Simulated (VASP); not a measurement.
Crystal: HfB2.

```xyz
3
Lattice="3.1400 0.0000 0.0000 -1.5700 2.7193 0.0000 0.0000 0.0000 3.4700" Properties=species:S:1:pos:R:3 pbc="T T T"
Hf    0.0000    0.0000    0.0000
B     0.0000    1.8129    1.7350
B     1.5700    0.9064    1.7350
```

| Item | Value |
| --- | --- |
| Program | VASP 6.6.1 |
| Task | relaxation of cell and atoms |
| Functional | LDA |
| Potentials or basis | VASP PAW LDA potentials, release 64 (Hf_pv, B) |
| Cutoff | 600 eV |
| k mesh | 21 × 21 × 16 |
| Occupations | gaussian, width 0.1 eV |
| Spin | no spin polarisation |

At the start: pressure -9.1 GPa; volume 9.88 Å³/atom.

Question: Where does the relaxation end?

Answer: Over 8 steps the energy falls by 9.9 meV/atom and the volume is 9.54 Å³/atom (-3.4 %); space group P6/mmm (No. 191, to 0.1 Å) before and after.

Step by step:
```csv
step,energy change (eV),largest force (eV/Å),pressure (GPa),volume (Å³)
1,0.0000,0.0000,-9.10,29.63
2,0.0280,0.0000,14.43,27.29
3,-0.0298,0.0000,-0.12,28.62
4,-0.0298,0.0000,0.05,28.61
5,-0.0298,0.0000,0.07,28.60
6,-0.0298,0.0000,0.07,28.60
7,-0.0298,0.0000,-0.07,28.62
8,-0.0298,0.0000,-0.01,28.61
```

Final structure:
```xyz
3
Lattice="3.1043 0.0000 0.0000 -1.5521 2.6884 0.0000 0.0000 0.0000 3.4281" Properties=species:S:1:pos:R:3 pbc="T T T"
Hf    0.0000    0.0000    0.0000
B     0.0000    1.7922    1.7140
B     1.5521    0.8961    1.7140
```

The LDA cell relaxation behind this (3 atoms in its input) took 3.7 min of wall time on one MPI rank of Intel Xeon 6975P-C (Granite Rapids). Command: `mpirun -np 1 vasp_std > vasp.out`. The host was shared with other jobs.
